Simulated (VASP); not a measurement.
# Mg3Zn2O5 in VASP: notebook, part 2 of 2

VASP 6.6.1.

**3. Single point, PBE**

INCAR reads:

```
SYSTEM = Mg3Zn2O5
PREC     = Accurate       ! precision mode
ENCUT    = 520            ! plane-wave cutoff, eV
EDIFF    = 1E-7           ! SCF threshold, eV
ISMEAR   = 0              ! smearing method
SIGMA    = 0.1            ! smearing width, eV
LREAL    = .False.        ! projectors in reciprocal space
LASPH    = .True.         ! aspherical terms in the spheres
NELM     = 80             ! most SCF steps
ALGO     = Normal         ! electronic algorithm
ISIF     = 2              ! what is computed and relaxed
LWAVE    = .False.        ! write WAVECAR
LCHARG   = .True.         ! write CHGCAR
GGA      = PE             ! functional
LELF     = .True.         ! ELF
LVHAR    = .True.       
NBANDS   = 41             ! bands
```

KPOINTS reads:

```
regular mesh
0
Gamma
  4 4 4
  0 0 0
```

POSCAR reads:

```
Mg3Zn2O5
1.0
    0.0000103109     -3.0345147546      0.0000178368
    3.0345938623     -0.0000103865      0.0000053862
   -1.5172156950      1.5170993650     10.7017219413
Mg Zn O
3 2 5
Direct
    0.5996581549      0.5996697592      0.1993260386
   -0.0000106431     -0.0000065783      0.0000003532
    0.4003333843      0.4003357431      0.8006750475
    0.8002300886      0.8002103926      0.6004458371
    0.1997735444      0.1997777642      0.3995544514
    0.5000052680      0.5000030043      1.0000004533
    0.9014855313      0.9014795007      0.8029497745
    0.3010753586      0.3010796140      0.6021387114
    0.6989266861      0.6989333817      0.3978599420
    0.0985226270      0.0985174189      0.1970493910
```

Potentials or basis: VASP PAW PBE potentials, release 64 (Mg, Zn, O).

Launch:

```console
cat potpaw_PBE.64/Mg/POTCAR potpaw_PBE.64/Zn/POTCAR potpaw_PBE.64/O/POTCAR > POTCAR
mpirun -np 1 vasp_std > vasp.out
```

OUTCAR:

```text
SYSTEM = Mg3Zn2O5
   PREC = Accurate
   ENCUT = 520
   EDIFF = 1E-7
   ISMEAR = 0
   LREAL = .False.
   LASPH = .True.
   NELM = 80
   ISIF = 2
   GGA = PE

 ion  position               nearest neighbor table
   1  0.600  0.600  0.199-   9 2.12   6 2.13  10 2.15  10 2.15  10 2.15  10 2.15   2 3.03   2 3.03
                             2 3.03   2 3.03   5 3.03   5 3.03   5 3.03   5 3.03
   2  1.000  1.000  0.000-  10 2.11   7 2.11   6 2.15   6 2.15   6 2.15   6 2.15   1 3.03   3 3.03
                             3 3.03   1 3.03   1 3.03   3 3.03   3 3.03   1 3.03
   3  0.400  0.400  0.801-   8 2.12   6 2.13   7 2.15   7 2.15   7 2.15   7 2.15   2 3.03   2 3.03
                             2 3.03   2 3.03   4 3.03   4 3.03   4 3.03   4 3.03
   4  0.800  0.800  0.600-   8 2.15   8 2.15   8 2.15   8 2.15   7 2.17   9 2.17   3 3.03   3 3.03
                             3 3.03   3 3.03   5 3.04   5 3.04   5 3.04   5 3.04
   5  0.200  0.200  0.400-   9 2.15   9 2.15   9 2.15   9 2.15  10 2.17   8 2.17   1 3.03   1 3.03
                             1 3.03   1 3.03   4 3.04   4 3.04   4 3.04   4 3.04
   6  0.500  0.500  0.000-   3 2.13   1 2.13   2 2.15   2 2.15   2 2.15   2 2.15
   7  0.901  0.901  0.803-   2 2.11   3 2.15   3 2.15   3 2.15   3 2.15   4 2.17
   8  0.301  0.301  0.602-   3 2.12   4 2.15   4 2.15   4 2.15   4 2.15   5 2.17
[... 1272 lines left out ...]

  FORCE on cell =-STRESS in cart. coord.  units (eV):
  Direction    XX          YY          ZZ          XY          YZ          ZX
  --------------------------------------------------------------------------------------
  -------------------------------------------------------------------------------------
  Total       -0.0788066     -0.0750598     -0.0990773      0.0001651      0.0014677     -0.0007272
  in kB       -1.2812358     -1.2203205     -1.6107976      0.0026846      0.0238612     -0.0118228
  external PRESSURE =      -1.3707846 kB  Pullay stress =       0.0000000 kB

 VOLUME and BASIS-vectors are now :
 -----------------------------------------------------------------------------
  energy-cutoff  :      520.00
  volume of cell :       98.55
      direct lattice vectors                 reciprocal lattice vectors
     0.000010311 -3.034514755  0.000017837    -0.000001211 -0.329541705  0.046716377
     3.034593862 -0.000010386  0.000005386     0.329533306  0.000001394  0.046718742
    -1.517215695  1.517099365 10.701721941    -0.000000166  0.000000549  0.093442805

 POSITION                                       TOTAL-FORCE (eV/Angst)
 -----------------------------------------------------------------------------------
      1.51734     -1.51728      2.13315        -0.000197     -0.000018     -0.003603
      3.03458     -3.03449      0.00003         0.000151     -0.000223      0.000025
      0.00006     -0.00012      8.56861         0.000052     -0.000189      0.003496
      1.51732     -1.51738      6.42582        -0.000306      0.000611      0.005547
      0.00004     -0.00005      4.27593         0.000561     -0.000578     -0.005615
      1.51731     -1.51728      0.00002        -0.000114      0.000181     -0.000090
      1.51739     -1.51743      8.59297        -0.000060      0.000191      0.043587
      0.00008     -0.00012      6.44393        -0.000172     -0.000066      0.044902
      1.51735     -1.51732      4.25780        -0.000111      0.000053     -0.044785
     -0.00001     -0.00003      2.10877         0.000197      0.000038     -0.043466
 -----------------------------------------------------------------------------------
    total drift:                                0.000001      0.000001      0.000000

  FREE ENERGIE OF THE ION-ELECTRON SYSTEM (eV)
  ---------------------------------------------------
  free  energy   TOTEN  =       -52.9660208503 eV

  energy  without entropy=      -52.9660208502  energy(sigma->0) =      -52.96602085
```

stdout:

```text
POSCAR found type information on POSCAR MgZnO
 POSCAR found :  3 types and      10 ions
 scaLAPACK will be used
 LDA part: xc-table for (Slater+PW92), standard interpolation
 POSCAR, INCAR and KPOINTS ok, starting setup
 FFT: planning ... GRIDC
 FFT: planning ... GRID_SOFT
 FFT: planning ... GRID
 WAVECAR not read
 entering main loop
```

Wall time 80 s (1 thread of Intel Xeon 6975P-C (Granite Rapids), shared host); peak memory 0.28 GiB.

Results:

```yaml
Free_energy: -52.9660 eV
Pressure: -0.1 GPa
Largest_force: 0.045 eV/Å
Band_gap_on_the_k_mesh: 2.04 eV (least direct gap 2.88 eV)
```

Forces on the atoms (eV/Å):
```
Mg   0.000  0.000 -0.004
Mg   0.000  0.000  0.000
Mg   0.000  0.000  0.003
Zn   0.000  0.001  0.006
Zn   0.001 -0.001 -0.006
O    0.000  0.000  0.000
O    0.000  0.000  0.044
O    0.000  0.000  0.045
O    0.000  0.000 -0.045
O    0.000  0.000 -0.043
```

Levels at points of the mesh, in eV from the valence-band top:
| k point | band 26 | band 27 | band 28 | band 29 | band 30 | band 31 | band 32 | band 33 | band 34 | band 35 |
| --- | --- | --- | --- | --- | --- | --- | --- | --- | --- | --- |
| (0.00, 0.00, 0.00) | -1.29 | -1.29 | -0.96 | -0.84 | -0.84 | 2.04 | 4.33 | 5.34 | 6.76 | 8.40 |
| (0.50, 0.00, 0.00) | -1.30 | -0.79 | -0.59 | 0.00 | 0.00 | 5.99 | 6.14 | 6.95 | 7.43 | 7.76 |
| (0.50, 0.00, 0.50) | -1.30 | -0.79 | -0.59 | 0.00 | 0.00 | 5.99 | 6.14 | 6.95 | 7.43 | 7.76 |
| (0.00, 0.50, 0.00) | -1.30 | -0.79 | -0.59 | 0.00 | 0.00 | 5.99 | 6.14 | 6.95 | 7.43 | 7.76 |
| (0.50, 0.50, 0.00) | -2.21 | -2.18 | -2.17 | -2.17 | -2.04 | 5.18 | 5.29 | 9.02 | 9.06 | 9.11 |
| (0.50, 0.50, 0.50) | -2.21 | -2.18 | -2.17 | -2.17 | -2.04 | 5.18 | 5.29 | 9.02 | 9.06 | 9.11 |
| (0.00, 0.00, 0.50) | -1.63 | -1.22 | -1.22 | -0.85 | -0.85 | 2.57 | 3.69 | 5.43 | 7.14 | 8.16 |
| (0.00, 0.50, 0.50) | -1.30 | -0.79 | -0.59 | 0.00 | 0.00 | 5.99 | 6.14 | 6.95 | 7.43 | 7.76 |

Caveat: the k points lie up to 0.52 Å⁻¹ apart. A k mesh can miss the band edges.

**4. Single point, PBE**

INCAR reads:

```
SYSTEM = Mg3Zn2O5
ALGO = Normal
EDIFF = 1E-7
ENCUT = 520
GGA = PE
ISIF = 2
ISMEAR = 0
LASPH = .TRUE.
LCHARG = .FALSE.
LREAL = .FALSE.
LWAVE = .FALSE.
NBANDS = 41
NELM = 60
PREC = Accurate
SIGMA = 0.1
```

KPOINTS reads:

```
k-points
0
G
  8 8 8
  0 0 0
```

POSCAR reads:

```
Mg3Zn2O5
1.0
   -1.5153645611      1.5153645611     10.7206203508
    1.5153645611     -1.5153645611     10.7206203508
    1.5153645611      1.5153645611    -10.7206203508
Mg Zn O
3 2 5
Direct
    0.5995578377      0.5995578377      0.0000000000
    0.0000000000      0.0000000000      0.0000000000
    0.4004421623      0.4004421623      0.0000000000
    0.8003084748      0.8003084748      0.0000000000
    0.1996915252      0.1996915252      0.0000000000
    0.5000000000      0.5000000000      0.0000000000
    0.9015714542      0.9015714542      0.0000000000
    0.3011547952      0.3011547952      0.0000000000
    0.6988452048      0.6988452048      0.0000000000
    0.0984285458      0.0984285458      0.0000000000
```

Launch:

```console
cat potpaw_PBE.64/Mg/POTCAR potpaw_PBE.64/Zn/POTCAR potpaw_PBE.64/O/POTCAR > POTCAR
mpirun -np 1 vasp_std > vasp.out
```

Run time: 32 min. Hardware: 1 thread of Intel Xeon 6975P-C (Granite Rapids), shared host; peak memory 1.2 GiB.

The run converged. Its results:

```yaml
Free_energy: -52.9996 eV
Pressure: 0.0 GPa
Largest_force: 0.039 eV/Å
Band_gap_on_the_k_mesh: 2.04 eV (least direct gap 2.87 eV)
```

Forces on the atoms (eV/Å):
```
Mg   0.000  0.000 -0.006
Mg   0.000  0.000  0.000
Mg   0.000  0.000  0.006
Zn   0.000  0.000  0.007
Zn   0.000  0.000 -0.007
O    0.000  0.000  0.000
O    0.000  0.000  0.037
O    0.000  0.000  0.039
O    0.000  0.000 -0.039
O    0.000  0.000 -0.037
```

Stress tensor (GPa, compression positive):
```
-0.01  0.00  0.00
 0.00 -0.01  0.00
 0.00  0.00 -0.09
```

Levels at points of the mesh, in eV from the valence-band top:
```
           k point  band 26  band 27  band 28  band 29  band 30  band 31  band 32  band 33  band 34  band 35
(0.00, 0.00, 0.00)    -1.29    -1.29    -0.95    -0.84    -0.84     2.04     4.31     5.36     6.78     8.42
(0.50, 0.00, 0.00)    -1.29    -0.80    -0.60     0.00     0.00     5.99     6.14     6.96     7.44     7.78
(0.50, 0.50, 0.00)    -2.22    -2.17    -2.17    -2.16    -2.03     5.17     5.27     9.03     9.07     9.14
(0.50, 0.50, 0.50)    -1.61    -1.22    -1.22    -0.84    -0.84     2.56     3.69     5.44     7.15     8.18
```

A k mesh can miss the band edges.

**5. Single point, PBE**

This run uses another cell than the first one, of 12.56 Å³/atom.

INCAR reads:

```
SYSTEM = Mg3Zn2O5
PREC     = Accurate       ! precision mode
ENCUT    = 520            ! plane-wave cutoff, eV
EDIFF    = 1E-6           ! SCF threshold, eV
ISMEAR   = 0              ! smearing method
SIGMA    = 0.1            ! smearing width, eV
LREAL    = .False.        ! projectors in reciprocal space
LASPH    = .True.         ! aspherical terms in the spheres
NELM     = 60             ! most SCF steps
ALGO     = Normal         ! electronic algorithm
ISIF     = 2              ! what is computed and relaxed
LWAVE    = .False.        ! write WAVECAR
LCHARG   = .True.         ! write CHGCAR
GGA      = PE             ! functional
LELF     = .True.         ! ELF
LVHAR    = .True.       
NBANDS   = 41             ! bands
```

KPOINTS reads:

```
regular mesh
0
Gamma
  8 8 8
  0 0 0
```

POSCAR reads:

```
Mg3Zn2O5
1.0
   -1.6437831000      1.6437831000     11.6233017400
    1.6437831000     -1.6437831000     11.6233017400
    1.6437831000      1.6437831000    -11.6233017400
Mg Zn O
3 2 5
Direct
    0.6000000000      0.6000000000      0.0000000000
    0.0000000000      0.0000000000      0.0000000000
    0.4000000000      0.4000000000      0.0000000000
    0.8000000000      0.8000000000      0.0000000000
    0.2000000000      0.2000000000      0.0000000000
    0.5000000000      0.5000000000      0.0000000000
    0.9000000000      0.9000000000      0.0000000000
    0.3000000000      0.3000000000      0.0000000000
    0.7000000000      0.7000000000      0.0000000000
    0.1000000000      0.1000000000      0.0000000000
```

Launch:

```console
cat potpaw_PBE.64/Mg/POTCAR potpaw_PBE.64/Zn/POTCAR potpaw_PBE.64/O/POTCAR > POTCAR
mpirun -np 1 vasp_std > vasp.out
```

Run time: 34 min. Hardware: 1 thread of Intel Xeon 6975P-C (Granite Rapids), shared host; peak memory 1.6 GiB.

The run converged. Its results:

```
Free energy            : -50.6238 eV
Pressure               : -22.7 GPa
Largest force          : 0.251 eV/Å
Band gap on the k mesh : 0.91 eV (least direct gap 1.44 eV)
```

Forces on the atoms (eV/Å):
```
Mg   0.000  0.000  0.208
Mg   0.000  0.000  0.000
Mg   0.000  0.000 -0.208
Zn   0.000  0.000 -0.149
Zn   0.000  0.000  0.149
O    0.000  0.000  0.000
O    0.000  0.000  0.251
O    0.000  0.000  0.107
O    0.000  0.000 -0.107
O    0.000  0.000 -0.251
```

Stress tensor (GPa, compression positive):
```
-22.68   0.00   0.00
  0.00 -22.68   0.00
  0.00   0.00 -22.76
```

Levels at points of the mesh, in eV from the valence-band top:
| k point | band 27 | band 28 | band 29 | band 30 | band 31 | band 32 | band 33 | band 34 |
| --- | --- | --- | --- | --- | --- | --- | --- | --- |
| (0.00, 0.00, 0.00) | -0.82 | -0.53 | -0.52 | -0.52 | 0.91 | 3.20 | 3.73 | 5.03 |
| (0.50, 0.00, 0.00) | -0.58 | -0.40 | 0.00 | 0.00 | 5.33 | 5.45 | 5.60 | 5.87 |
| (0.50, 0.50, 0.00) | -1.63 | -1.61 | -1.53 | -1.53 | 3.98 | 4.08 | 7.03 | 7.53 |
| (0.50, 0.50, 0.50) | -0.66 | -0.66 | -0.58 | -0.58 | 1.64 | 2.37 | 3.97 | 5.35 |

Caveat: the cell stands under tension.

**6. Overview**

```tsv
cell	k mesh	gap on the mesh (eV)	pressure (GPa)	largest force (eV/Å)
a = 3.031, b = 3.031, c = 10.933 Å, angles 98.0, 98.0, 90.0°, 10 atoms, atomic positions A	4 × 4 × 4	2.02	0.0	0.04
a = 3.035, b = 3.035, c = 10.915 Å, angles 98.0, 98.0, 90.0°, 10 atoms, atomic positions B	4 × 4 × 4	2.04	-0.1	0.04
a = 10.933 Å, angles 164.1, 164.1, 22.6°, 10 atoms, atomic positions A	8 × 8 × 8	2.04	0.0	0.04
a = 11.853 Å, angles 164.1, 164.1, 22.6°, 10 atoms, atomic positions C	8 × 8 × 8	0.91	-22.7	0.25
```

Alike in all rows: task single point; level PBE; potentials or basis VASP PAW PBE potentials, release 64 (Mg, Zn, O); no spin polarisation; cutoff (eV) 520; smearing gaussian 0.1 eV.

Caveats: some runs use coarse meshes; the cell stands under tension (at least some runs).

Absolute energies hang on the potentials; compare differences alone.
